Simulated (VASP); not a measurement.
# Au (Cmcm) in VASP: single point with PBEsol

Aim: the single point of Au with PBEsol.

Program: VASP 6.6.1. These are calculated values, not measurements. Logs are shortened: lines on timing, memory, paths and dates and some standing lists are left out, and cuts for length are marked.

### Step 1. The cell of the first run

Symmetry: Cmcm, No. 63, orthorhombic system. Conventional cell: a = 2.823 Å, b = 5.112 Å, c = 4.893 Å, α = 90.00°, β = 90.00°, γ = 90.00°. Within 3.7 Å of Au (site symmetry m2m) lie 12 Au at 2.82 to 3.06 Å.

### Step 2. Single point, PBEsol (atom 1 (Au) moved by (+0.000, -0.150) A along x and y)

The input, INCAR:

```
  PREC = Accurate
  ENCUT = 520
  EDIFF = 1E-6
  ISMEAR = 0
  SIGMA = 0.15
  LREAL = False
  LASPH = True
  NELM = 80
  ALGO = Fast
  ISIF = 2
  LWAVE = False
  LCHARG = False
  GGA = PS
  NBANDS = 18
```

The input, KPOINTS:

```
Automatic mesh
0
Gamma
  20 20 10
```

The input, POSCAR:

```
Au
1.0
    1.4113099650     -2.5559330250      0.0000000000
    1.4113099650      2.5559330250      0.0000000000
    0.0000000000      0.0000000000      4.8931696100
Au
2
Direct
    0.6946714619      0.3053285381      0.2500000000
    0.3346720300      0.6653279700      0.7500000000
```

Potentials or basis: VASP PAW PBE potentials, release 64 (Au).

Launch:

```sh
> cat potpaw_PBE.64/Au/POTCAR > POTCAR
> mpirun -np 1 vasp_std > vasp.out
```

OUTCAR:

```text
PREC = Accurate
   ENCUT = 520
   EDIFF = 1E-6
   ISMEAR = 0
   LREAL = False
   LASPH = True
   NELM = 80
   ISIF = 2
   GGA = PS

 ion  position               nearest neighbor table
   1  0.695  0.305  0.250-   2 2.91   2 2.91   2 2.91   2 2.91   2 3.06   2 3.06
   2  0.335  0.665  0.750-   1 2.91   1 2.91   1 2.91   1 2.91   1 3.06   1 3.06

  LATTYP: Found a base centered orthorhombic cell.
 ALAT       =     2.8226199300
 B/A-ratio  =     1.8110359088
 C/A-ratio  =     1.7335559627

  Lattice vectors:

 A1 = (   1.4113099650,  -2.5559330250,   0.0000000000)
 A2 = (   1.4113099650,   2.5559330250,   0.0000000000)
 A3 = (   0.0000000000,   0.0000000000,   4.8931696100)

Analysis of symmetry for initial positions (statically):
=====================================================================
 Subroutine PRICEL returns:
 Original cell was already a primitive cell.

 Routine SETGRP: Setting up the symmetry group for a
 base centered orthorhombic supercell.

 Subroutine GETGRP returns: Found  8 space group operations
 (whereof  2 operations were pure point group operations)
 out of a pool of  8 trial point group operations.

The static configuration has the point symmetry C_1h.
 The point group associated with its full space group is D_2h.

Analysis of symmetry for dynamics (positions and initial velocities):
=====================================================================
 Subroutine PRICEL returns:
 Original cell was already a primitive cell.

 Routine SETGRP: Setting up the symmetry group for a
 base centered orthorhombic supercell.

 Subroutine GETGRP returns: Found  8 space group operations
 (whereof  2 operations were pure point group operations)
 out of a pool of  8 trial point group operations.

The dynamic configuration has the point symmetry C_1h.
 The point group associated with its full space group is D_2h.

 Subroutine INISYM returns: Found  8 space group operations
 (whereof  2 operations are pure point group operations),
 and found     1 'primitive' translations

----------------------------------------------------------------------------------------

                                     Primitive cell

  volume of cell :      35.3014

  direct lattice vectors                    reciprocal lattice vectors
     1.411309965 -2.555933025  0.000000000     0.354280783 -0.195623279  0.000000000
     1.411309965  2.555933025  0.000000000     0.354280783  0.195623279  0.000000000
     0.000000000  0.000000000  4.893169610     0.000000000  0.000000000  0.204366511

  length of vectors
     2.919689957  2.919689957  4.893169610     0.404701545  0.404701545  0.204366511

  position of ions in fractional coordinates (direct lattice)
     0.694671462  0.305328538  0.250000000
     0.334672030  0.665327970  0.750000000

  ion indices of the primitive-cell ions
   primitive index   ion index
                 1           1
                 2           2

----------------------------------------------------------------------------------------

 KPOINTS: Automatic mesh

Automatic generation of k-mesh.
 Grid dimensions read from file:
 generate k-points for:   20   20   10

 Generating k-lattice:

  Cartesian coordinates                     Fractional coordinates (reciprocal lattice)
     0.017714039 -0.009781164  0.000000000     0.050000000  0.000000000  0.000000000
     0.017714039  0.009781164  0.000000000     0.000000000  0.050000000  0.000000000
     0.000000000  0.000000000  0.020436651     0.000000000  0.000000000  0.100000000

  Length of vectors
     0.020235077  0.020235077  0.020436651

  Shift w.r.t. Gamma in fractional coordinates (k-lattice)
     0.000000000  0.000000000  0.000000000

 Subroutine IBZKPT returns following result:
 ===========================================

 Found    666 irreducible k-points:

 Following reciprocal coordinates:
            Coordinates               Weight
  0.000000  0.000000  0.000000      1.000000
  0.050000 -0.000000  0.000000      4.000000
  0.100000 -0.000000  0.000000      4.000000
  0.150000  0.000000  0.000000      4.000000
  0.200000 -0.000000  0.000000      4.000000
  0.250000  0.000000  0.000000      4.000000
[... 16 lines left out ...]
 -0.400000  0.050000  0.000000      4.000000
 -0.350000  0.050000  0.000000      4.000000
 [... further k-points ...]
   k-points           NKPTS =    666   k-points in BZ     NKDIM =    666   number of bands    NBANDS=     18
   number of dos      NEDOS =    301   number of ions     NIONS =      2
   total plane-waves  NPLWV =  20736
   dimension x,y,z NGX =    24 NGY =   24 NGZ =   36
   dimension x,y,z NGXF=    48 NGYF=   48 NGZF=   72
   ions per type =               2
   NGX,Y,Z   is equivalent  to a cutoff of  13.67, 13.67, 12.23 a.u.
   NGXF,Y,Z  is equivalent  to a cutoff of  27.33, 27.33, 24.46 a.u.
 SYSTEM =  unknown system
   PREC   = accura    normal or accurate (medium, high low for compatibility)
   ISTART =      0    job   : 0-new  1-cont  2-samecut
   ICHARG =      2    charge: 1-file 2-atom 10-const
   ISPIN  =      1    spin polarized calculation?
   LNONCOLLINEAR =      F non collinear calculations
   LSORBIT =      F    spin-orbit coupling
   LASPH  =      T    aspherical Exc in radial PAW
   ENCUT  =  520.0 eV  38.22 Ry    6.18 a.u.   5.43  5.43  9.10*2*pi/ulx,y,z
   NELM   =     80;   NELMIN=  2; NELMDL= -5     # of ELM steps
   EDIFF  = 0.1E-05   stopping-criterion for ELM
   LREAL  =      F    real-space projection
   EDIFFG = 0.1E-04   stopping-criterion for IOM
   NSW    =      0    number of steps for IOM
   IBRION =     -1    ionic relax: 0-MD 1-quasi-New 2-CG
   NFREE  =      0    steps in history (QN), initial steepest desc. (CG)
   ISIF   =      2    stress and relaxation
   ISYM   =      2    0-nonsym 1-usesym 2-fastsym
   POTIM  = 0.5000    time-step for ionic-motion
   TEBEG  =    0.0;   TEEND  =   0.0 temperature during run
   PSTRESS=    0.0 pullay stress
   NELECT =      22.0000    total number of electrons
   NUPDOWN=      -1.0000    fix difference up-down
   EMIN   =  10.00;   EMAX   =-10.00  energy-range for DOS
   EFERMI =   0.00;   METHOD = LEGACY
   ISMEAR =     0;   SIGMA  =   0.15  broadening in eV -4-tet -1-fermi 0-gaus
   EFERMI_NEDOS =   21; number of points for ismear=-14 and -15
   IALGO  =     68    algorithm
   IMIX   =      4    mixing-type and parameters
     AMIX     =   0.40;   BMIX     =  1.00
     AMIX_MAG =   1.60;   BMIX_MAG =  1.00
  volume/ion in A,a.u.               =      17.65       119.11
  Fermi-wavevector in a.u.,A,eV,Ry     =   1.398358  2.642513 26.604898  1.955405
  Thomas-Fermi vector in A             =   2.521524
   LORBIT       =      0    0 simple, 1 ext, 2 COOP (PROOUT), +10 PAW based schemes
   GGA     = PS    functional components
   LHFCALC =     F    Hartree Fock is set to
   AEXX    =    0.0000 exact exchange contribution
   IVDW    =     0    specifies the selected vdW correction
   LEPSILON=     F    determine dielectric tensor
   LRPA    =     F    only Hartree local field effects (RPA)
 non-spin polarized calculation
 RMM-DIIS sequential band-by-band and
 Gauss-broadening in eV      SIGMA  =   0.15
  energy-cutoff  :      520.00
  volume of cell :       35.30
 maximum number of plane-waves:       968
 NGX is ok and might be reduce to    24

 number of electron      21.9999997 magnetization

 Free energy of the ion-electron system (eV)
  ---------------------------------------------------
  ext. energy  EPLUGINS =         0.00000000
  ---------------------------------------------------
  free energy    TOTEN  =        -7.80231224 eV

  energy without entropy =       -7.79537824  energy(sigma->0) =       -7.79884524

 E-fermi :   8.6607     XC(G=0): -12.6735

 val. band max:        8.6459248033   @ k =  -0.1500   0.1000   0.1000
 cond. band min:       8.6623511083   @ k =  -0.3500   0.3000   0.3000
 fundamental gap:      0.0164263050
 Fermi energy:         8.6607405317

 k-point     1 :       0.0000    0.0000    0.0000
  band No.  band energies     occupation
      1      -0.8558      2.00000
      2       1.5524      2.00000
      3       3.9191      2.00000
      4       4.0755      2.00000
      5       4.2815      2.00000
      6       4.5548      2.00000
[... 10 lines left out ...]
     17      27.0195      0.00000
     18      27.0569      0.00000

 k-point     2 :       0.0500   -0.0000    0.0000
  band No.  band energies     occupation
      1      -0.7751      2.00000
      2       1.6230      2.00000
      3       3.9119      2.00000
      4       4.1257      2.00000
      5       4.3185      2.00000
      6       4.5514      2.00000
[... 10 lines left out ...]
     17      26.4332      0.00000
     18      26.6695      0.00000

 k-point     3 :       0.1000   -0.0000    0.0000
  band No.  band energies     occupation
      1      -0.5366      2.00000
      2       1.8260      2.00000
      3       3.8781      2.00000
      4       4.2447      2.00000
      5       4.4090      2.00000
      6       4.5852      2.00000
[... 10 lines left out ...]
     17      25.3821      0.00000
     18      26.3865      0.00000

 k-point     4 :       0.1500    0.0000    0.0000
  band No.  band energies     occupation
      1      -0.1532      2.00000
      2       2.1293      2.00000
      3       3.7969      2.00000
      4       4.2905      2.00000
      5       4.5641      2.00000
      6       4.6212      2.00000
[... 10 lines left out ...]
     17      25.1283      0.00000
     18      26.2549      0.00000

 k-point     5 :       0.2000   -0.0000    0.0000
  band No.  band energies     occupation
      1       0.3488      2.00000
      2       2.4508      2.00000
      3       3.7256      2.00000
      4       4.1729      2.00000
      5       4.2010      2.00000
      6       4.8334      2.00000
[... 10 lines left out ...]
     17      25.0815      0.00000
     18      25.8201      0.00000

 k-point     6 :       0.2500    0.0000    0.0000
  band No.  band energies     occupation
      1       0.9206      2.00000
      2       2.6265      2.00000
      3       3.7393      2.00000
      4       3.8125      2.00000
      5       4.1088      2.00000
      6       4.6772      2.00000
[... 10 lines left out ...]
     17      25.1621      0.00000
     18      25.5295      0.00000

 k-point     7 :       0.3000    0.0000    0.0000
  band No.  band energies     occupation
      1       1.4754      2.00000
      2       2.5850      2.00000
      3       3.3672      2.00000
      4       3.9968      2.00000
      5       4.2136      2.00000
      6       4.4968      2.00000
[... 10 lines left out ...]
     17      22.9098      0.00000
     18      25.0957      0.00000

 k-point     8 :       0.3500   -0.0000    0.0000
  band No.  band energies     occupation
      1       1.8942      2.00000
      2       2.4542      2.00000
      3       3.0710      2.00000
      4       4.1484      2.00000
      5       4.3441      2.00000
      6       4.5508      2.00000
[... 10 lines left out ...]
     17      21.9273      0.00000
     18      24.3954      0.00000
[... 229 lines left out ...]
     17      20.5945      0.00000
     18      23.5798      0.00000

 k-point    20 :       0.4500    0.0500    0.0000
  band No.  band energies     occupation
      1       2.2190      2.00000
      2       2.3094      2.00000
      3       2.7013      2.00000
      4       4.1107      2.00000
      5       4.5293      2.00000
      6       4.7794      2.00000
[... 10 lines left out ...]
     17      20.0012      0.00000
     18      23.3510      0.00000

 k-point    21 :       0.5000    0.0500    0.0000
  band No.  band energies     occupation
      1       2.2138      2.00000
      2       2.3124      2.00000
      3       2.7054      2.00000
      4       4.1542      2.00000
      5       4.4855      2.00000
      6       4.7375      2.00000
[... 10 lines left out ...]
     17      20.0297      0.00000
     18      23.3431      0.00000

 k-point    22 :      -0.4500    0.0500    0.0000
  band No.  band energies     occupation
      1       2.2020      2.00000
      2       2.3387      2.00000
      3       2.7938      2.00000
      4       4.2456      2.00000
      5       4.4835      2.00000
      6       4.5069      2.00000
[... 10 lines left out ...]
     17      20.6626      0.00000
     18      23.5527      0.00000

 k-point    23 :      -0.4000    0.0500    0.0000
  band No.  band energies     occupation
      1       2.0692      2.00000
      2       2.4357      2.00000
      3       2.9649      2.00000
      4       4.2199      2.00000
      5       4.3800      2.00000
      6       4.5234      2.00000
[... 10 lines left out ...]
     17      21.5494      0.00000
     18      23.9764      0.00000

 k-point    24 :      -0.3500    0.0500    0.0000
  band No.  band energies     occupation
      1       1.7420      2.00000
      2       2.5702      2.00000
      3       3.2159      2.00000
      4       3.9960      2.00000
      5       4.3189      2.00000
      6       4.5490      2.00000
[... 10 lines left out ...]
     17      22.5040      0.00000
     18      24.5943      0.00000

 [... further k-points ...]

------------------------ aborting loop because EDIFF is reached ----------------------------------------

  FORCE on cell =-STRESS in cart. coord.  units (eV):
  Direction    XX          YY          ZZ          XY          YZ          ZX
  --------------------------------------------------------------------------------------
  -------------------------------------------------------------------------------------
  Total       -0.8311284     -1.3808104     -1.1922242      0.0000000      0.0000000      0.0000000
  in kB      -37.7212917    -62.6689597    -54.1098569      0.0000000      0.0000000      0.0000000
  external PRESSURE =     -51.5000361 kB  Pullay stress =       0.0000000 kB

 VOLUME and BASIS-vectors are now :
 -----------------------------------------------------------------------------
  energy-cutoff  :      520.00
  volume of cell :       35.30
      direct lattice vectors                 reciprocal lattice vectors
     1.411309965 -2.555933025  0.000000000     0.354280783 -0.195623279  0.000000000
     1.411309965  2.555933025  0.000000000     0.354280783  0.195623279  0.000000000
     0.000000000  0.000000000  4.893169610     0.000000000  0.000000000  0.204366511

 POSITION                                       TOTAL-FORCE (eV/Angst)
 -----------------------------------------------------------------------------------
      1.41131     -0.99513      1.22329         0.000000      0.042036      0.000000
      1.41131      0.84513      3.66988         0.000000     -0.042036      0.000000
 -----------------------------------------------------------------------------------
    total drift:                                0.000000      0.000006     -0.000000

  FREE ENERGIE OF THE ION-ELECTRON SYSTEM (eV)
  ---------------------------------------------------
  free  energy   TOTEN  =        -7.8023122444 eV

  energy  without entropy=       -7.7953782439  energy(sigma->0) =       -7.79884524
```

Run time: 3.4 min. Hardware: 1 thread of Intel Xeon Platinum 8488C (Sapphire Rapids), shared host; peak memory 0.43 GiB.

Results:

```yaml
Free_energy: -7.8023 eV
Pressure: -5.2 GPa
Largest_force: 0.042 eV/Å
Band_gap_on_the_k_mesh: zero (bands 11 and 12 overlap by 6.36 eV)
```

Forces in eV/Å, atoms in the order of the input:
```
Au   0.000  0.042  0.000
Au   0.000 -0.042  0.000
```

Stress tensor (GPa, compression positive):
```
-3.77  0.00  0.00
 0.00 -6.27  0.00
 0.00  0.00 -5.41
```

Caveat: the cell differs from its parent crystal (atom 1 (Au) moved by (+0.000, -0.150) A along x and y); the cell stands under tension; the PAW data sets were made with another functional, which shifts forces and pressure a little; spin-orbit coupling is left out, which moves the levels of the heavy elements.
